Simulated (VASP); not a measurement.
Set up this calculation in VASP 6.6.1, as the native input.

```yaml
Task: single point
Functional: PBE
Potentials_or_basis: VASP PAW PBE potentials, release 64 (Tb_3, C), 4f in core
Cutoff: 600 eV
k_mesh: 12 × 12 × 6
Occupations: gaussian, width 0.1 eV
Spin: no spin polarisation
Dipole_correction: no
Further_INCAR_settings: ALGO = Normal; EDIFF = 1e-06; NBANDS = 20
```

The structure of TbC4 lies in POSCAR:

```
TbC4
1.0
    4.6545495084      0.0000000000      0.0000000000
   -2.3272747542      4.0309581174      0.0000000000
    0.0000000000      0.0000000000      7.3879041035
Tb C
1 4
Direct
    0.0000000000      0.0000000000      0.5000000000
    0.3333333333      0.6666666667      0.5854036670
    0.3333333333      0.6666666667      0.4145963330
    0.6666666667      0.3333333333      0.4145963330
    0.6666666667      0.3333333333      0.5854036670
```

The cell was generated, and may not be a known phase.

One way to write it, as run:

INCAR

```
PREC     = Accurate       # precision mode
ENCUT    = 600            # plane-wave cutoff, eV
EDIFF    = 1E-6           # SCF threshold, eV
ISMEAR   = 0              # smearing method
SIGMA    = 0.1            # smearing width, eV
LREAL    = F              # projectors in reciprocal space
LASPH    = T              # aspherical terms in the spheres
NELM     = 200            # most SCF steps
ALGO     = Normal         # electronic algorithm
ISIF     = 2              # what is computed and relaxed
LWAVE    = F              # write WAVECAR
LCHARG   = F              # write CHGCAR
GGA      = PE             # functional
NBANDS   = 20             # bands
GGA_COMPAT= F            
LMAXMIX  = 6              # l up to which the mixer works
```

KPOINTS

```
regular mesh
0
Gamma
  12 12 6
```

Potentials or basis: VASP PAW PBE potentials, release 64 (Tb_3, C), 4f in core.

Launch:

```console
$ cat potpaw_PBE.64/Tb_3/POTCAR potpaw_PBE.64/C/POTCAR > POTCAR
$ mpirun -np 1 vasp_std > vasp.out
```

It gave:

```json
{
  "Pressure": "0.0 GPa",
  "Largest force": "0.108 eV/Å",
  "Band gap on the k mesh": "zero (an odd number of electrons rules out a gap without spin polarisation)"
}
```

Caveat: spin-orbit coupling is left out, which moves the levels of the heavy elements; the 4f electrons are frozen in the core, so they carry no moment and show no levels; an odd number of electrons without spin polarisation forces a metal; a magnetic or distorted state may lie lower.

It took 2.3 min on 1 thread of Intel(R) Xeon(R) 6975P-C (Granite Rapids), on a shared host, peak memory 0.45 GiB.
